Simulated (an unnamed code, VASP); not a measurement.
# One calculation of HfS2, two programs

The input POSCAR:

```
HfS2
1.0
    3.7029018777      0.0000000000      0.0000000000
   -1.8514509388      3.2068070938      0.0000000000
    0.0000000000      0.0000000000      5.8195745691
Hf S
1 2
Direct
    0.0000000000      0.0000000000      0.0000000000
    0.3333333333      0.6666666667      0.2414297316
    0.6666666667      0.3333333333      0.7585702684
```

INCAR.step1

```
PREC     = Accurate       # precision mode
ENCUT    = 400            # plane-wave cutoff, eV
EDIFF    = 1E-5           # SCF threshold, eV
ISMEAR   = 0              # smearing method
SIGMA    = 0.01           # smearing width, eV
LREAL    = False          # projectors in reciprocal space
LASPH    = True           # aspherical terms in the spheres
NELM     = 120            # most SCF steps
ALGO     = Normal         # electronic algorithm
ISIF     = 2              # what is computed and relaxed
LWAVE    = True           # write WAVECAR
NBANDS   = 18             # bands
GGA      = PE             # functional
GGA_COMPAT= False
```

Contents of INCAR.step2:

```
PREC     = Accurate       # precision mode
ENCUT    = 400            # plane-wave cutoff, eV
EDIFF    = 1E-6           # SCF threshold, eV
ISMEAR   = 0              # smearing method
SIGMA    = 0.01           # smearing width, eV
LREAL    = False          # projectors in reciprocal space
LASPH    = True           # aspherical terms in the spheres
NELM     = 120            # most SCF steps
ALGO     = Normal         # electronic algorithm
ISIF     = 2              # what is computed and relaxed
LWAVE    = False          # write WAVECAR
LCHARG   = True           # write CHGCAR
GGA      = PE             # functional
LHFCALC  = True           # exact exchange
HFSCREEN = 0.2079         # screening, 1/A
PRECFOCK = Normal       
LELF     = True           # ELF
LVHAR    = True         
NBANDS   = 18             # bands
ISTART   = 1            
GGA_COMPAT= False
```

The input KPOINTS:

```
Automatic mesh
0
Gamma
  6 6 4
```

Input for the unnamed code:

```yaml
crystal:
  lattice:
    - [3.7029018777, 0.0, 0.0]
    - [-1.8514509388, 3.2068070938, 0.0]
    - [0.0, 0.0, 5.8195745691]
  atoms:
    - { symbol: Hf, position: [0.0, 0.0, 0.0] }
    - { symbol: S, position: [0.3333333333, 0.6666666667, 0.2414297316] }
    - { symbol: S, position: [0.6666666667, 0.3333333333, 0.7585702684] }
kpoints:
  mp_grid: { grid: [6, 6, 4] }
  band_path:
    path:
      - [0.0, 0.0, 0.0]
      - [0.5, 0.0, 0.0]
      - [0.3333333333, 0.3333333333, 0.0]
      - [0.0, 0.0, 0.5]
      - [0.5, 0.0, 0.5]
      - [0.3333333333, 0.3333333333, 0.5]
      - [0.0, 0.25, 0.25]
      - [-0.078125, 0.036458, 0.0]
      - [0.0, 0.5, 0.5]
    npoints: 1
hamiltonian:
  xc: hse06
scf:
  occupations: { method: fixed }
  n_extra_bands: 4
output:
  forces: true
  stress: true
  eigenvalues: true
```

Change from the starting cell: epitaxial_xy strain +2.0%.

Alike in both runs: task single point; functional HSE06; k mesh 6 × 6 × 4; no spin polarisation.

|  | VASP | unnamed code |
| --- | --- | --- |
| version | VASP 6.6.1 | unnamed code |
| potentials or method | VASP PAW PBE potentials, release 64 (Hf_pv, S) | plane waves, PAW |
| plane-wave cutoff (eV) | 400 | 420 |
| occupations | gaussian, width 0.01 eV | fixed |
| valence electrons in the cell | 22 | 38 |

|  | VASP | unnamed code | unnamed code less VASP |
| --- | --- | --- | --- |
| gap on the k mesh at the Fermi level (eV) | 1.94 | 1.97 | +0.026 |
| pressure (GPa) | -2.2 | -1.0 | +1.27 |
| traceless stress, the component that is largest in VASP (GPa) | 2.65 | 2.36 | -0.295 |
| rms of the force components (eV/Å) | 0.092 | 0.029 | -0.0633 |

Atom by atom the forces differ by 0.063 eV/Å (rms over components). VASP's potentials hold 22 valence electrons a cell and the unnamed code's 38, so a difference there can come from the potentials and not from the codes. The unnamed code's warnings: stress exchange threshold loose, stress scf threshold loose.

Spin-orbit coupling is off throughout.

Run times:

- unnamed code: 29 s of wall time on 1 NVIDIA H100 GPU, with 2 threads of an AMD EPYC 7R13 (Zen 3).

Each run was timed once on a host shared with other jobs, which can slow it. A run may also have computed things that aren't shown. The unnamed code was a development build. These times show the scale of the cost.
